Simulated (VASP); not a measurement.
# RaH2 in VASP: notebook

RaH2 is run at these levels: PBEsol; tasks: single point.

All numbers are computed with VASP 6.6.1; they aren't measurements. Logs are shortened: lines on timing, memory, paths and dates and some standing lists are left out, and cuts for length are marked.

## 1. The cell of the first run

The structure is cubic, space group Fm-3m (No. 225). Conventional cell: a = 6.642 Å, b = 6.642 Å, c = 6.642 Å, α = 90.00°, β = 90.00°, γ = 90.00°. Within 3.8 Å of Ra (site symmetry m-3m) lie 8 H at 2.88 Å. Within 3.8 Å of H (site symmetry -43m) lie 4 Ra at 2.88 Å and 6 H at 3.32 Å.

## 2. Single point, PBEsol

Contents of INCAR:

```
SYSTEM = RaH2
ALGO = Fast ; EDIFF = 1E-7
ENCUT = 520 ; GGA = PS
ISIF = 2 ; ISMEAR = 0
LASPH = .TRUE. ; LCHARG = .FALSE.
LREAL = .FALSE. ; LWAVE = .FALSE.
NBANDS = 13 ; NELM = 100
PREC = Accurate ; SIGMA = 0.05
```

Contents of KPOINTS:

```
k-points
0
G
  8 8 8
  0 0 0
```

Contents of POSCAR:

```
RaH2
1.0
    0.0000000000      3.3210016574      3.3210016574
    3.3210016574      0.0000000000      3.3210016574
    3.3210016574      3.3210016574      0.0000000000
Ra H
1 2
Direct
    0.0000000000      0.0000000000      0.0000000000
    0.2500000000      0.2500000000      0.2500000000
    0.7500000000      0.7500000000      0.7500000000
```

Potentials or basis: VASP PAW PBE potentials, release 64 (Ra_sv, H).

Run with:

```bash
cat potpaw_PBE.64/Ra_sv/POTCAR potpaw_PBE.64/H/POTCAR > POTCAR
mpirun -np 1 vasp_std > vasp.out
```

OUTCAR:

```text
SYSTEM = RaH2
   EDIFF = 1E-7
   ENCUT = 520
   GGA = PS
   ISIF = 2
   ISMEAR = 0
   LASPH = .TRUE.
   LREAL = .FALSE.
   NELM = 100
   PREC = Accurate

 ion  position               nearest neighbor table
   1  0.000  0.000  0.000-
   2  0.250  0.250  0.250-
   3  0.750  0.750  0.750-

  LATTYP: Found a face centered cubic cell.
 ALAT       =     6.6420033148

  Lattice vectors:

 A1 = (   0.0000000000,   3.3210016574,   3.3210016574)
 A2 = (   3.3210016574,   0.0000000000,   3.3210016574)
 A3 = (   3.3210016574,   3.3210016574,   0.0000000000)

Analysis of symmetry for initial positions (statically):
=====================================================================
 Subroutine PRICEL returns:
 Original cell was already a primitive cell.

 Routine SETGRP: Setting up the symmetry group for a
 face centered cubic supercell.

 Subroutine GETGRP returns: Found 48 space group operations
 (whereof 48 operations were pure point group operations)
 out of a pool of 48 trial point group operations.

The static configuration has the point symmetry O_h .

Analysis of symmetry for dynamics (positions and initial velocities):
=====================================================================
 Subroutine PRICEL returns:
 Original cell was already a primitive cell.

 Routine SETGRP: Setting up the symmetry group for a
 face centered cubic supercell.

 Subroutine GETGRP returns: Found 48 space group operations
 (whereof 48 operations were pure point group operations)
 out of a pool of 48 trial point group operations.

The dynamic configuration has the point symmetry O_h .

 Subroutine INISYM returns: Found 48 space group operations
 (whereof 48 operations are pure point group operations),
 and found     1 'primitive' translations

----------------------------------------------------------------------------------------

                                     Primitive cell

  volume of cell :      73.2550

  direct lattice vectors                    reciprocal lattice vectors
     0.000000000  3.321001657  3.321001657    -0.150556986  0.150556986  0.150556986
     3.321001657  0.000000000  3.321001657     0.150556986 -0.150556986  0.150556986
     3.321001657  3.321001657  0.000000000     0.150556986  0.150556986 -0.150556986

  length of vectors
     4.696605585  4.696605585  4.696605585     0.260772349  0.260772349  0.260772349

  position of ions in fractional coordinates (direct lattice)
     0.000000000  0.000000000  0.000000000
     0.250000000  0.250000000  0.250000000
     0.750000000  0.750000000  0.750000000

  ion indices of the primitive-cell ions
   primitive index   ion index
                 1           1
                 2           2
                 3           3

----------------------------------------------------------------------------------------

 KPOINTS: k-points

Automatic generation of k-mesh.
 Grid dimensions read from file:
 generate k-points for:    8    8    8

 Generating k-lattice:

  Cartesian coordinates                     Fractional coordinates (reciprocal lattice)
    -0.018819623  0.018819623  0.018819623     0.125000000  0.000000000  0.000000000
     0.018819623 -0.018819623  0.018819623     0.000000000  0.125000000  0.000000000
     0.018819623  0.018819623 -0.018819623     0.000000000  0.000000000  0.125000000

  Length of vectors
     0.032596544  0.032596544  0.032596544

  Shift w.r.t. Gamma in fractional coordinates (k-lattice)
     0.000000000  0.000000000  0.000000000

 Subroutine IBZKPT returns following result:
 ===========================================

 Found     29 irreducible k-points:

 Following reciprocal coordinates:
            Coordinates               Weight
  0.000000  0.000000  0.000000      1.000000
  0.125000  0.000000  0.000000      8.000000
  0.250000  0.000000  0.000000      8.000000
  0.375000  0.000000  0.000000      8.000000
  0.500000  0.000000  0.000000      4.000000
  0.125000  0.125000  0.000000      6.000000
[... 16 lines left out ...]
  0.500000  0.250000  0.125000     48.000000
 -0.375000  0.250000  0.125000     24.000000
 [... further k-points ...]
   k-points           NKPTS =     29   k-points in BZ     NKDIM =     29   number of bands    NBANDS=     13
   number of dos      NEDOS =    301   number of ions     NIONS =      3
   total plane-waves  NPLWV =  46656
   dimension x,y,z NGX =    36 NGY =   36 NGZ =   36
   dimension x,y,z NGXF=    72 NGYF=   72 NGZF=   72
   ions per type =               1   2
   NGX,Y,Z   is equivalent  to a cutoff of  12.74, 12.74, 12.74 a.u.
   NGXF,Y,Z  is equivalent  to a cutoff of  25.49, 25.49, 25.49 a.u.
 SYSTEM =  RaH2
   PREC   = accura    normal or accurate (medium, high low for compatibility)
   ISTART =      0    job   : 0-new  1-cont  2-samecut
   ICHARG =      2    charge: 1-file 2-atom 10-const
   ISPIN  =      1    spin polarized calculation?
   LNONCOLLINEAR =      F non collinear calculations
   LSORBIT =      F    spin-orbit coupling
   LASPH  =      T    aspherical Exc in radial PAW
   ENCUT  =  520.0 eV  38.22 Ry    6.18 a.u.   8.73  8.73  8.73*2*pi/ulx,y,z
   NELM   =    100;   NELMIN=  2; NELMDL= -5     # of ELM steps
   EDIFF  = 0.1E-06   stopping-criterion for ELM
   LREAL  =      F    real-space projection
   EDIFFG = 0.1E-05   stopping-criterion for IOM
   NSW    =      0    number of steps for IOM
   IBRION =     -1    ionic relax: 0-MD 1-quasi-New 2-CG
   NFREE  =      0    steps in history (QN), initial steepest desc. (CG)
   ISIF   =      2    stress and relaxation
   ISYM   =      2    0-nonsym 1-usesym 2-fastsym
   POTIM  = 0.5000    time-step for ionic-motion
   TEBEG  =    0.0;   TEEND  =   0.0 temperature during run
   PSTRESS=    0.0 pullay stress
   NELECT =      12.0000    total number of electrons
   NUPDOWN=      -1.0000    fix difference up-down
   EMIN   =  10.00;   EMAX   =-10.00  energy-range for DOS
   EFERMI =   0.00;   METHOD = LEGACY
   ISMEAR =     0;   SIGMA  =   0.05  broadening in eV -4-tet -1-fermi 0-gaus
   EFERMI_NEDOS =   21; number of points for ismear=-14 and -15
   IALGO  =     68    algorithm
   IMIX   =      4    mixing-type and parameters
     AMIX     =   0.40;   BMIX     =  1.00
     AMIX_MAG =   1.60;   BMIX_MAG =  1.00
  volume/ion in A,a.u.               =      24.42       164.78
  Fermi-wavevector in a.u.,A,eV,Ry     =   0.895756  1.692732 10.917015  0.802378
  Thomas-Fermi vector in A             =   2.018128
   LORBIT       =      0    0 simple, 1 ext, 2 COOP (PROOUT), +10 PAW based schemes
   GGA     = PS    functional components
   LHFCALC =     F    Hartree Fock is set to
   AEXX    =    0.0000 exact exchange contribution
   IVDW    =     0    specifies the selected vdW correction
   LEPSILON=     F    determine dielectric tensor
   LRPA    =     F    only Hartree local field effects (RPA)
 non-spin polarized calculation
 RMM-DIIS sequential band-by-band and
 Gauss-broadening in eV      SIGMA  =   0.05
  energy-cutoff  :      520.00
  volume of cell :       73.25
 maximum number of plane-waves:      1996
   NGX = 17   NGY = 17   NGZ = 17

 number of electron      11.9999998 magnetization

 Free energy of the ion-electron system (eV)
  ---------------------------------------------------
  ext. energy  EPLUGINS =         0.00000000
  ---------------------------------------------------
  free energy    TOTEN  =        -9.24592101 eV

  energy without entropy =       -9.24592101  energy(sigma->0) =       -9.24592101

 E-fermi :   0.9549     XC(G=0):  -7.7403

 val. band max:        0.6469656221   @ k =   0.0000   0.0000   0.0000
 cond. band min:       2.0496791594   @ k =   0.5000   0.5000   0.0000
 fundamental gap:      1.4027135372
 Fermi energy:         0.9548548433

 k-point     1 :       0.0000    0.0000    0.0000
  band No.  band energies     occupation
      1     -27.9689      2.00000
      2      -9.4773      2.00000
      3      -9.4773      2.00000
      4      -9.4773      2.00000
      5      -2.7042      2.00000
      6       0.6470      2.00000
      7       4.4473      0.00000
      8       4.4473      0.00000
      9       4.4473      0.00000
     10       6.5738      0.00000
     11       6.5738      0.00000
     12       7.8949      0.00000
     13       8.4317      0.00000

 k-point     2 :       0.1250    0.0000    0.0000
  band No.  band energies     occupation
      1     -27.9657      2.00000
      2      -9.5771      2.00000
      3      -9.4878      2.00000
      4      -9.4878      2.00000
      5      -2.4529      2.00000
      6       0.3874      2.00000
      7       4.5644      0.00000
      8       4.5644      0.00000
      9       4.9624      0.00000
     10       6.2898      0.00000
     11       6.2898      0.00000
     12       7.0794      0.00000
     13       8.9762      0.00000

 k-point     3 :       0.2500    0.0000    0.0000
  band No.  band energies     occupation
      1     -27.9581      2.00000
      2      -9.7997      2.00000
      3      -9.5128      2.00000
      4      -9.5128      2.00000
      5      -1.8879      2.00000
      6       0.0261      2.00000
      7       4.6903      0.00000
      8       4.6903      0.00000
      9       5.5795      0.00000
     10       6.2123      0.00000
     11       6.2123      0.00000
     12       7.0098      0.00000
     13       9.8837      0.00000
[... 305 lines left out ...]
 k-point    23 :       0.5000    0.2500    0.1250
  band No.  band energies     occupation
      1     -27.9463      2.00000
      2      -9.9582      2.00000
      3      -9.6936      2.00000
      4      -9.5767      2.00000
      5      -0.9494      2.00000
      6      -0.2511      2.00000
      7       3.5223      0.00000
      8       5.0599      0.00000
      9       5.9668      0.00000
     10       6.9693      0.00000
     11       7.5142      0.00000
     12       8.2366      0.00000
     13       9.0293      0.00000

 k-point    24 :      -0.3750    0.2500    0.1250
  band No.  band energies     occupation
      1     -27.9438      2.00000
      2      -9.9984      2.00000
      3      -9.7204      2.00000
      4      -9.5921      2.00000
      5      -0.9317      2.00000
      6      -0.0303      2.00000
      7       3.4635      0.00000
      8       4.8783      0.00000
      9       5.9664      0.00000
     10       7.3552      0.00000
     11       7.6204      0.00000
     12       7.9063      0.00000
     13       9.7298      0.00000

 [... further k-points ...]

------------------------ aborting loop because EDIFF is reached ----------------------------------------

  FORCE on cell =-STRESS in cart. coord.  units (eV):
  Direction    XX          YY          ZZ          XY          YZ          ZX
  --------------------------------------------------------------------------------------
  -------------------------------------------------------------------------------------
  Total       -0.9361972     -0.9361972     -0.9361972      0.0000000     -0.0000000      0.0000000
  in kB      -20.4757901    -20.4757901    -20.4757901      0.0000000     -0.0000000      0.0000000
  external PRESSURE =     -20.4757901 kB  Pullay stress =       0.0000000 kB

 VOLUME and BASIS-vectors are now :
 -----------------------------------------------------------------------------
  energy-cutoff  :      520.00
  volume of cell :       73.25
      direct lattice vectors                 reciprocal lattice vectors
     0.000000000  3.321001657  3.321001657    -0.150556986  0.150556986  0.150556986
     3.321001657  0.000000000  3.321001657     0.150556986 -0.150556986  0.150556986
     3.321001657  3.321001657  0.000000000     0.150556986  0.150556986 -0.150556986

 POSITION                                       TOTAL-FORCE (eV/Angst)
 -----------------------------------------------------------------------------------
      0.00000      0.00000      0.00000         0.000000      0.000000     -0.000000
      1.66050      1.66050      1.66050         0.000000      0.000000      0.000000
      4.98150      4.98150      4.98150        -0.000000     -0.000000     -0.000000
 -----------------------------------------------------------------------------------
    total drift:                               -0.000000      0.000000      0.000000

  FREE ENERGIE OF THE ION-ELECTRON SYSTEM (eV)
  ---------------------------------------------------
  free  energy   TOTEN  =        -9.2459210133 eV

  energy  without entropy=       -9.2459210133  energy(sigma->0) =       -9.24592101
```

Run time: 45 s. Hardware: 1 thread of Intel Xeon Platinum 8488C (Sapphire Rapids), shared host; peak memory 0.23 GiB.

Results:

```
Free energy            : -9.2459 eV
Pressure               : -2.0 GPa
Band gap on the k mesh : 1.40 eV (least direct gap 1.78 eV)
```

Caveat: the PAW data sets were made with another functional, which shifts forces and pressure a little; spin-orbit coupling is left out, which moves the levels of the heavy elements. A k mesh can miss the band edges.

(Continued in part 2 of 2.)
